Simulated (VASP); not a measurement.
# SrSnO3 (P4/mmm) in VASP: single point with PBEsol

Aim: the single point of SrSnO3 with PBEsol.

All numbers are computed with VASP 6.6.1; they aren't measurements. Logs are shortened: lines on timing, memory, paths and dates and some standing lists are left out, and cuts for length are marked.

## 1. The cell of the first run

The structure is tetragonal, space group P4/mmm (No. 123). Conventional cell: a = 4.122 Å, b = 4.122 Å, c = 4.026 Å, α = 90.00°, β = 90.00°, γ = 90.00°. Sr (site symmetry 4/mmm) has 12 O at 2.88 to 2.91 Å and 8 Sn at 3.54 Å within 3.8 Å. Sn (site symmetry 4/mmm) has 6 O at 2.01 to 2.06 Å within 2.7 Å. Within 2.7 Å of O (site symmetry 4/mmm) lie 2 Sn at 2.01 Å. Within 2.7 Å of O (site symmetry mmm) lie 2 Sn at 2.06 Å.

## 2. Single point, PBEsol

Contents of INCAR:

```
SYSTEM = SrSnO3
ALGO = Normal
EDIFF = 1E-6
ENCUT = 520
GGA = PS
GGA_COMPAT = .False.
ISIF = 2
ISMEAR = -1
LASPH = .True.
LCHARG = .False.
LREAL = .False.
LWAVE = .False.
NBANDS = 29
NELM = 120
PREC = Accurate
SIGMA = 0.05
```

Contents of KPOINTS:

```
k-points
0
Gamma
  5 5 4
  0 0 0
```

Contents of POSCAR:

```
SrSnO3
1.0
    4.1221940000      0.0000000000      0.0000000000
    0.0000000000      4.1221940000      0.0000000000
    0.0000000000      0.0000000000      4.0258944751
Sr Sn O
1 1 3
Direct
    0.0000000000      0.0000000000      0.0000000000
    0.5000000000      0.5000000000      0.5000000000
    0.5000000000      0.5000000000      0.0000000000
    0.0000000000      0.5000000000      0.5000000000
    0.5000000000      0.0000000000      0.5000000000
```

Potentials or basis: VASP PAW PBE potentials, release 64 (Sr_sv, Sn_d, O).

On the command line:

```console
cat potpaw_PBE.64/Sr_sv/POTCAR potpaw_PBE.64/Sn_d/POTCAR potpaw_PBE.64/O/POTCAR > POTCAR
mpirun -np 1 vasp_std > vasp.out
```

OUTCAR:

```text
SYSTEM = SrSnO3
   EDIFF = 1E-6
   ENCUT = 520
   GGA = PS
   ISIF = 2
   ISMEAR = -1
   LASPH = .True.
   LREAL = .False.
   NELM = 120
   PREC = Accurate

 ion  position               nearest neighbor table
   1  0.000  0.000  0.000-   4 2.88   5 2.88   4 2.88   5 2.88   4 2.88   4 2.88   5 2.88   5 2.88
                             3 2.91   3 2.91   3 2.91   3 2.91   2 3.54   2 3.54   2 3.54   2 3.54
   2  0.500  0.500  0.500-   3 2.01   3 2.01   5 2.06   4 2.06   5 2.06   4 2.06   1 3.54   1 3.54
                             1 3.54   1 3.54   1 3.54   1 3.54   1 3.54   1 3.54
   3  0.500  0.500  0.000-   2 2.01   2 2.01   1 2.91   1 2.91   1 2.91   1 2.91
   4  0.000  0.500  0.500-   2 2.06   2 2.06   1 2.88   1 2.88   1 2.88   1 2.88
   5  0.500  0.000  0.500-   2 2.06   2 2.06   1 2.88   1 2.88   1 2.88   1 2.88

  LATTYP: Found a simple tetragonal cell.
 ALAT       =     4.1221940000
 C/A-ratio  =     0.9766387693

  Lattice vectors:

 A1 = (   4.1221940000,   0.0000000000,   0.0000000000)
 A2 = (   0.0000000000,   4.1221940000,   0.0000000000)
 A3 = (   0.0000000000,   0.0000000000,   4.0258944751)

Analysis of symmetry for initial positions (statically):
=====================================================================
 Subroutine PRICEL returns:
 Original cell was already a primitive cell.

 Routine SETGRP: Setting up the symmetry group for a
 simple tetragonal supercell.

 Subroutine GETGRP returns: Found 16 space group operations
 (whereof 16 operations were pure point group operations)
 out of a pool of 16 trial point group operations.

The static configuration has the point symmetry D_4h.

Analysis of symmetry for dynamics (positions and initial velocities):
=====================================================================
 Subroutine PRICEL returns:
 Original cell was already a primitive cell.

 Routine SETGRP: Setting up the symmetry group for a
 simple tetragonal supercell.

 Subroutine GETGRP returns: Found 16 space group operations
 (whereof 16 operations were pure point group operations)
 out of a pool of 16 trial point group operations.

The dynamic configuration has the point symmetry D_4h.

 Subroutine INISYM returns: Found 16 space group operations
 (whereof 16 operations are pure point group operations),
 and found     1 'primitive' translations

----------------------------------------------------------------------------------------

                                     Primitive cell

  volume of cell :      68.4099

  direct lattice vectors                    reciprocal lattice vectors
     4.122194000  0.000000000  0.000000000     0.242589262  0.000000000  0.000000000
     0.000000000  4.122194000  0.000000000     0.000000000  0.242589262  0.000000000
     0.000000000  0.000000000  4.025894475     0.000000000  0.000000000  0.248392005

  length of vectors
     4.122194000  4.122194000  4.025894475     0.242589262  0.242589262  0.248392005

  position of ions in fractional coordinates (direct lattice)
     0.000000000  0.000000000  0.000000000
     0.500000000  0.500000000  0.500000000
     0.500000000  0.500000000  0.000000000
     0.000000000  0.500000000  0.500000000
     0.500000000  0.000000000  0.500000000

  ion indices of the primitive-cell ions
   primitive index   ion index
                 1           1
                 2           2
                 3           3
                 4           4
                 5           5

----------------------------------------------------------------------------------------

 KPOINTS: k-points

Automatic generation of k-mesh.
 Grid dimensions read from file:
 generate k-points for:    5    5    4

 Generating k-lattice:

  Cartesian coordinates                     Fractional coordinates (reciprocal lattice)
     0.048517852  0.000000000  0.000000000     0.200000000  0.000000000  0.000000000
     0.000000000  0.048517852  0.000000000     0.000000000  0.200000000  0.000000000
     0.000000000  0.000000000  0.062098001     0.000000000  0.000000000  0.250000000

  Length of vectors
     0.048517852  0.048517852  0.062098001

  Shift w.r.t. Gamma in fractional coordinates (k-lattice)
     0.000000000  0.000000000  0.000000000

 Subroutine IBZKPT returns following result:
 ===========================================

 Found     18 irreducible k-points:

 Following reciprocal coordinates:
            Coordinates               Weight
  0.000000  0.000000  0.000000      1.000000
  0.200000  0.000000  0.000000      4.000000
  0.400000  0.000000  0.000000      4.000000
  0.200000  0.200000  0.000000      4.000000
  0.400000  0.200000  0.000000      8.000000
  0.400000  0.400000  0.000000      4.000000
[... 10 lines left out ...]
  0.400000  0.200000  0.500000      8.000000
  0.400000  0.400000  0.500000      4.000000
   k-points           NKPTS =     18   k-points in BZ     NKDIM =     18   number of bands    NBANDS=     29
   number of dos      NEDOS =    301   number of ions     NIONS =      5
   total plane-waves  NPLWV =  30720
   dimension x,y,z NGX =    32 NGY =   32 NGZ =   30
   dimension x,y,z NGXF=    64 NGYF=   64 NGZF=   60
   ions per type =               1   1   3
   NGX,Y,Z   is equivalent  to a cutoff of  12.91, 12.91, 12.39 a.u.
   NGXF,Y,Z  is equivalent  to a cutoff of  25.81, 25.81, 24.78 a.u.
 SYSTEM =  SrSnO3
   PREC   = accura    normal or accurate (medium, high low for compatibility)
   ISTART =      0    job   : 0-new  1-cont  2-samecut
   ICHARG =      2    charge: 1-file 2-atom 10-const
   ISPIN  =      1    spin polarized calculation?
   LNONCOLLINEAR =      F non collinear calculations
   LSORBIT =      F    spin-orbit coupling
   LASPH  =      T    aspherical Exc in radial PAW
   ENCUT  =  520.0 eV  38.22 Ry    6.18 a.u.   7.66  7.66  7.49*2*pi/ulx,y,z
   NELM   =    120;   NELMIN=  2; NELMDL= -5     # of ELM steps
   EDIFF  = 0.1E-05   stopping-criterion for ELM
   LREAL  =      F    real-space projection
   EDIFFG = 0.1E-04   stopping-criterion for IOM
   NSW    =      0    number of steps for IOM
   IBRION =     -1    ionic relax: 0-MD 1-quasi-New 2-CG
   NFREE  =      0    steps in history (QN), initial steepest desc. (CG)
   ISIF   =      2    stress and relaxation
   ISYM   =      2    0-nonsym 1-usesym 2-fastsym
   POTIM  = 0.5000    time-step for ionic-motion
   TEBEG  =    0.0;   TEEND  =   0.0 temperature during run
   PSTRESS=    0.0 pullay stress
   NELECT =      42.0000    total number of electrons
   NUPDOWN=      -1.0000    fix difference up-down
   EMIN   =  10.00;   EMAX   =-10.00  energy-range for DOS
   EFERMI =   0.00;   METHOD = LEGACY
   ISMEAR =    -1;   SIGMA  =   0.05  broadening in eV -4-tet -1-fermi 0-gaus
   EFERMI_NEDOS =   21; number of points for ismear=-14 and -15
   IALGO  =     38    algorithm
   IMIX   =      4    mixing-type and parameters
     AMIX     =   0.40;   BMIX     =  1.00
     AMIX_MAG =   1.60;   BMIX_MAG =  1.00
  volume/ion in A,a.u.               =      13.68        92.33
  Fermi-wavevector in a.u.,A,eV,Ry     =   1.391398  2.629362 26.340738  1.935990
  Thomas-Fermi vector in A             =   2.515241
   LORBIT       =      0    0 simple, 1 ext, 2 COOP (PROOUT), +10 PAW based schemes
   GGA     = PS    functional components
   LHFCALC =     F    Hartree Fock is set to
   AEXX    =    0.0000 exact exchange contribution
   IVDW    =     0    specifies the selected vdW correction
   LEPSILON=     F    determine dielectric tensor
   LRPA    =     F    only Hartree local field effects (RPA)
 non-spin polarized calculation
  energy-cutoff  :      520.00
  volume of cell :       68.41
 maximum number of plane-waves:      1862
 NGX is ok and might be reduce to    32
   NGX = 15   NGY = 15   NGZ = 15

 number of electron      42.0000006 magnetization

 Free energy of the ion-electron system (eV)
  ---------------------------------------------------
  ext. energy  EPLUGINS =         0.00000000
  ---------------------------------------------------
  free energy    TOTEN  =       -32.98535397 eV

  energy without entropy =      -32.98535306  energy(sigma->0) =      -32.98535351

 E-fermi :   4.7980     XC(G=0): -11.0985

 val. band max:        4.1814782155   @ k =   0.4000   0.4000   0.5000
 cond. band min:       5.3099108593   @ k =   0.0000   0.0000   0.0000
 fundamental gap:      1.1284326438
 Fermi energy:         4.7980105575

 k-point     1 :       0.0000    0.0000    0.0000
  band No.  band energies     occupation
      1     -28.7747      2.00000
      2     -16.4158      2.00000
      3     -16.2688      2.00000
      4     -15.4254      2.00000
      5     -15.4123      2.00000
      6     -15.4123      2.00000
[... 21 lines left out ...]
     28      11.3817      0.00000
     29      17.0603      0.00000

 k-point     2 :       0.2000    0.0000    0.0000
  band No.  band energies     occupation
      1     -28.7709      2.00000
      2     -16.4025      2.00000
      3     -16.1860      2.00000
      4     -15.4326      2.00000
      5     -15.4192      2.00000
      6     -15.4121      2.00000
[... 21 lines left out ...]
     28      11.8374      0.00000
     29      16.3777      0.00000

 k-point     3 :       0.4000    0.0000    0.0000
  band No.  band energies     occupation
      1     -28.7647      2.00000
      2     -16.3931      2.00000
      3     -16.0412      2.00000
      4     -15.4440      2.00000
      5     -15.4304      2.00000
      6     -15.4117      2.00000
[... 21 lines left out ...]
     28      12.6874      0.00000
     29      14.6943      0.00000

 k-point     4 :       0.2000    0.2000    0.0000
  band No.  band energies     occupation
      1     -28.7672      2.00000
      2     -16.3776      2.00000
      3     -16.1042      2.00000
      4     -15.4390      2.00000
      5     -15.4193      2.00000
      6     -15.4182      2.00000
[... 405 lines left out ...]
     28      13.9571      0.00000
     29      14.5172      0.00000

 k-point    17 :       0.4000    0.2000    0.5000
  band No.  band energies     occupation
      1     -28.7486      2.00000
      2     -16.0070      2.00000
      3     -15.7538      2.00000
      4     -15.4549      2.00000
      5     -15.4493      2.00000
      6     -15.4444      2.00000
[... 21 lines left out ...]
     28      14.0202      0.00000
     29      14.2372      0.00000

 k-point    18 :       0.4000    0.4000    0.5000
  band No.  band energies     occupation
      1     -28.7436      2.00000
      2     -15.7563      2.00000
      3     -15.7516      2.00000
      4     -15.4630      2.00000
      5     -15.4591      2.00000
      6     -15.4574      2.00000
[... 21 lines left out ...]
     28      13.4142      0.00000
     29      14.6529      0.00000

------------------------ aborting loop because EDIFF is reached ----------------------------------------

  FORCE on cell =-STRESS in cart. coord.  units (eV):
  Direction    XX          YY          ZZ          XY          YZ          ZX
  --------------------------------------------------------------------------------------
  -------------------------------------------------------------------------------------
  Total       -1.9115492     -1.9115492      0.2639211      0.0000000      0.0000000     -0.0000000
  in kB      -44.7689422    -44.7689422      6.1810944      0.0000000      0.0000000     -0.0000000
  external PRESSURE =     -27.7855966 kB  Pullay stress =       0.0000000 kB

 VOLUME and BASIS-vectors are now :
 -----------------------------------------------------------------------------
  energy-cutoff  :      520.00
  volume of cell :       68.41
      direct lattice vectors                 reciprocal lattice vectors
     4.122194000  0.000000000  0.000000000     0.242589262  0.000000000  0.000000000
     0.000000000  4.122194000  0.000000000     0.000000000  0.242589262  0.000000000
     0.000000000  0.000000000  4.025894475     0.000000000  0.000000000  0.248392005

 POSITION                                       TOTAL-FORCE (eV/Angst)
 -----------------------------------------------------------------------------------
      0.00000      0.00000      0.00000         0.000000      0.000000      0.000000
      2.06110      2.06110      2.01295         0.000000      0.000000      0.000000
      2.06110      2.06110      0.00000         0.000000      0.000000      0.000000
      0.00000      2.06110      2.01295         0.000000      0.000000      0.000000
      2.06110      0.00000      2.01295         0.000000      0.000000      0.000000
 -----------------------------------------------------------------------------------
    total drift:                                0.000000     -0.000000     -0.000000

  FREE ENERGIE OF THE ION-ELECTRON SYSTEM (eV)
  ---------------------------------------------------
  free  energy   TOTEN  =       -32.9853539689 eV

  energy  without entropy=      -32.9853530567  energy(sigma->0) =      -32.98535351
```

Run time: 34 s. Hardware: 1 thread of Intel Xeon 8481C, shared host; peak memory 0.2 GiB.

Results:

```yaml
Free_energy: -32.9854 eV
Pressure: -2.8 GPa
Band_gap_on_the_k_mesh: 1.13 eV (least direct gap 1.90 eV)
```

Levels at points of the mesh, in eV from the valence-band top:
```csv
k point,band 18,band 19,band 20,band 21,band 22,band 23,band 24,band 25
"(0.00, 0.00, 0.00)",-0.93,-0.78,-0.78,-0.77,1.13,5.08,5.26,5.74
"(0.00, 0.00, 0.50)",-1.30,-1.30,-1.12,-1.12,5.28,6.77,7.00,7.42
```

Caveat: the stress differs along the axes, from -4 to 1 GPa; the PAW data sets were made with another functional, which shifts forces and pressure a little; spin-orbit coupling is left out, which moves the levels of the heavy elements. A k mesh can miss the band edges.
